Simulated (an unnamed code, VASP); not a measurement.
# Be3CdO4 in VASP and in the unnamed code

```
Be Cd O
1.0
     4.56000    0.00000    0.00000
    -2.28000    3.94908    0.00000
     0.00000    0.00000    8.60000
Be Cd O
6 2 8
Direct
  0.00000 0.00000 0.00000
  0.66667 0.33333 0.93800
  0.33333 0.66667 0.06200
  0.00000 0.00000 0.50000
  0.33333 0.66667 0.43800
  0.66667 0.33333 0.56200
  0.33333 0.66667 0.75000
  0.66667 0.33333 0.25000
  0.66495 0.66495 0.00000
  0.00000 0.33505 0.00000
  0.33505 0.00000 0.00000
  0.66495 0.66495 0.50000
  0.00000 0.33505 0.50000
  0.33505 0.00000 0.50000
  0.66667 0.33333 0.75000
  0.33333 0.66667 0.25000
```

Alike in both runs: task relaxation of cell and atoms; functional PBE; k mesh 3 × 3 × 2; occupations gaussian, width 0.15 eV; no spin polarisation.

|  | VASP | unnamed code |
| --- | --- | --- |
| version | VASP 6.6.1 | unnamed code |
| potentials or method | VASP PAW PBE potentials, release 64 (Be, Cd, O) | scalar-relativistic, plane waves, PAW |
| plane-wave cutoff (eV) | 600 | 420 |
| valence electrons in the cell | 84 | 100 |

The unnamed code gave:

| Quantity | Value |
| --- | --- |
| gap on the k mesh at the Fermi level, each at its own relaxed structure (eV) | 0.55 |
| relaxed volume (Å³/atom) | 9.95 |
| relaxed length of the cell vector where the two differ most in proportion (Å) | 4.576 |

Question: Estimate VASP's values.

Answer: gap on the k mesh at the Fermi level, each at its own relaxed structure (eV): 0.53; relaxed volume (Å³/atom): 9.97; relaxed length of the cell vector where the two differ most in proportion (Å): 4.584.

VASP's potentials hold 84 valence electrons a cell and the unnamed code's 100, so a difference there can come from the potentials and not from the codes.

The k mesh is coarse, so the values compare programs but aren't converged.

Cost of the runs:

|  | VASP | unnamed code |
| --- | --- | --- |
| wall time | not given | 16 s |
| run on | 1 core | 1 thread |
| processor | AMD EPYC 7571 | Intel Xeon 6975P-C (Granite Rapids) |
| launch command | `mpirun -np 1 vasp_std > vasp.out` | `dft run input.yaml --threads 1 --pin off --max-ram 2560MiB --backend cpu --events-out ev --progress --plain --runs-dir out` |

Each run was timed once on a host shared with other jobs, which can slow it. The unnamed code's time covers its whole relaxation, of 5 steps. The unnamed code was a development build. These times show the scale of the cost.
